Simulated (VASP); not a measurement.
Set up this calculation in VASP 6.6.1, as the native input.

* Task: single point
* Functional: PBE
* Potentials or basis: VASP PAW PBE potentials, release 64 (Nb_sv, Cd)
* Cutoff: 500 eV
* k mesh: 2 × 2 × 2
* Occupations: gaussian, width 0.1 eV
* Spin: no spin polarisation
* Dipole correction: no
* Further INCAR settings: ALGO = Normal; EDIFF = 1e-06; NBANDS = 32

The structure of NbCd3 lies in POSCAR:

```
NbCd3
1.0
    4.1275770494      0.0297781177      0.0151699194
    0.0297781177      4.2166488315      0.0825767667
    0.0151699194      0.0825767667      4.2025931895
Nb Cd
1 3
Direct
   -0.0138188106      0.0402971497     -0.0160814235
    0.0222238346      0.5395228676      0.5031391358
    0.4628342000      0.0106915914      0.4784267595
    0.5358721514      0.5373569944     -0.0529967826
```

One way to write it, as run:

INCAR

```
SYSTEM = NbCd3
  PREC = Accurate
  ENCUT = 500
  EDIFF = 1E-6
  ISMEAR = 0
  SIGMA = 0.1
  LREAL = .FALSE.
  LASPH = .TRUE.
  NELM = 120
  ALGO = Normal
  ISIF = 2
  LWAVE = .FALSE.
  LCHARG = .TRUE.
  GGA = PE
  LELF = .TRUE.
  LVHAR = .TRUE.
  NBANDS = 32
  GGA_COMPAT = .FALSE.
```

KPOINTS

```
Automatic mesh
0
G
  2 2 2
  0 0 0
```

Potentials or basis: VASP PAW PBE potentials, release 64 (Nb_sv, Cd).

The run is started by

```bash
$ cat potpaw_PBE.64/Nb_sv/POTCAR potpaw_PBE.64/Cd/POTCAR > POTCAR
$ mpirun -np 1 vasp_std > vasp.out
```

It gave:

```json
{"Pressure": "13.4 GPa", "Largest force": "1.753 eV/Å", "Band gap on the k mesh": "zero (an odd number of electrons rules out a gap without spin polarisation)"}
```

Caveat: the k points lie up to 0.76 Å⁻¹ apart, too coarse for converged energies and pressures of a metal; forces of over 1 eV/Å act on the atoms, so gaps and moduli don't describe the material at rest.

Wall time 29 s on 1 thread of Intel(R) Xeon(R) Processor (Emerald Rapids), with other jobs on the host, peak memory 0.17 GiB.
